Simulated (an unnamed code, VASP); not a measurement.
**One calculation of LiNbO3, two programs**

```xyz
80
Lattice="5.1899 2.9964 9.3444 -5.1899 2.9964 9.3444 0.0000 -5.9928 9.3444" Properties=species:S:1:pos:R:3 pbc="T T T"
Li    0.0000    0.0000   10.0705
Li    0.0000    0.0000    3.0621
Li    0.0000   -2.9964   14.7427
Li    0.0000   -2.9964    7.7344
Li   -2.5950    1.4982   14.7427
Li   -2.5950    1.4982    7.7344
Li   -2.5950   -1.4982   19.4149
Li   -2.5950   -1.4982   12.4066
Li    2.5950    1.4982   14.7427
Li    2.5950    1.4982    7.7344
Li    2.5950   -1.4982   19.4149
Li    2.5950   -1.4982   12.4066
Li    0.0000    2.9964   19.4149
Li    0.0000    2.9964   12.4066
Li    0.0000    0.0000   24.0871
Li    0.0000    0.0000   17.0788
Nb    0.0000    0.0000   13.9959
Nb    0.0000    0.0000    6.9876
Nb    0.0000   -2.9964   18.6681
Nb    0.0000   -2.9964   11.6598
Nb   -2.5950    1.4982   18.6681
Nb   -2.5950    1.4982   11.6598
Nb   -2.5950   -1.4982   23.3404
Nb   -2.5950   -1.4982   16.3320
Nb    2.5950    1.4982   18.6681
Nb    2.5950    1.4982   11.6598
Nb    2.5950   -1.4982   23.3404
Nb    2.5950   -1.4982   16.3320
Nb    0.0000    2.9964   23.3404
Nb    0.0000    2.9964   16.3320
Nb    0.0000    0.0000   28.0126
Nb    0.0000    0.0000   21.0043
O    -0.9384   -1.2857    8.4623
O    -0.6442    1.4555    8.4623
O     1.5826   -0.1698    8.4623
O     0.6442   -1.5409    6.1262
O     1.0123    1.3284    6.1262
O    -1.6566    0.2125    6.1262
O    -0.9384   -4.2821   13.1346
O    -0.6442   -1.5409   13.1346
O     1.5826   -3.1662   13.1346
O     0.6442   -4.5373   10.7984
O     1.0123   -1.6680   10.7984
O    -1.6566   -2.7839   10.7984
O    -3.5333    0.2125   13.1346
O    -3.2392    2.9537   13.1346
O    -1.0123    1.3284   13.1346
O    -1.9507   -0.0427   10.7984
O    -1.5826    2.8266   10.7984
O    -4.2515    1.7107   10.7984
O    -3.5333   -2.7839   17.8068
O    -3.2392   -0.0427   17.8068
O    -1.0123   -1.6680   17.8068
O    -1.9507   -3.0391   15.4707
O    -1.5826   -0.1698   15.4707
O    -4.2515   -1.2857   15.4707
O     1.6566    0.2125   13.1346
O     1.9507    2.9537   13.1346
O     4.1776    1.3284   13.1346
O     3.2392   -0.0427   10.7984
O     3.6073    2.8266   10.7984
O     0.9384    1.7107   10.7984
O     1.6566   -2.7839   17.8068
O     1.9507   -0.0427   17.8068
O     4.1776   -1.6680   17.8068
O     3.2392   -3.0391   15.4707
O     3.6073   -0.1698   15.4707
O     0.9384   -1.2857   15.4707
O    -0.9384    1.7107   17.8068
O    -0.6442    4.4519   17.8068
O     1.5826    2.8266   17.8068
O     0.6442    1.4555   15.4707
O     1.0123    4.3248   15.4707
O    -1.6566    3.2089   15.4707
O    -0.9384   -1.2857   22.4790
O    -0.6442    1.4555   22.4790
O     1.5826   -0.1698   22.4790
O     0.6442   -1.5409   20.1429
O     1.0123    1.3284   20.1429
O    -1.6566    0.2125   20.1429
```

Alike in both runs: task single point; functional r2SCAN; k mesh 1 × 1 × 1; occupations fermi-dirac, width 0.01 eV; no spin polarisation.

|  | VASP | unnamed code |
| --- | --- | --- |
| version | VASP 6.6.1 | unnamed code |
| potentials or method | VASP PAW PBE potentials, release 64 (Li_sv, Nb_sv, O) | plane-wave PAW DFT |
| plane-wave cutoff (eV) | 520 | 500 |
| valence electrons in the cell | 544 | 544 |

```csv
,VASP,unnamed code,unnamed code less VASP
gap on the k mesh at the Fermi level (eV),4.09,4.10,+0.011
rms of the force components (eV/Å),0.046,0.062,+0.0166
```

VASP's potentials were made for PBE, not for r2SCAN.

The k mesh is coarse, so the values compare programs but aren't converged. Noted on VASP's run: the cutoff is under 1.25 times that of the potentials, so the pressure is a little rough.

Run times:

- unnamed code: 12 s of wall time on 8 threads of an Arm Neoverse V2, started by `dft run input.yaml --threads 8 --pin off --max-ram 18841MiB --backend cpu --events-out ev --progress --plain --runs-dir out`.

Each run was timed once on a shared host, so it is rough. A run may also have computed things that aren't shown. The unnamed code was a development build. These times show the scale of the cost.
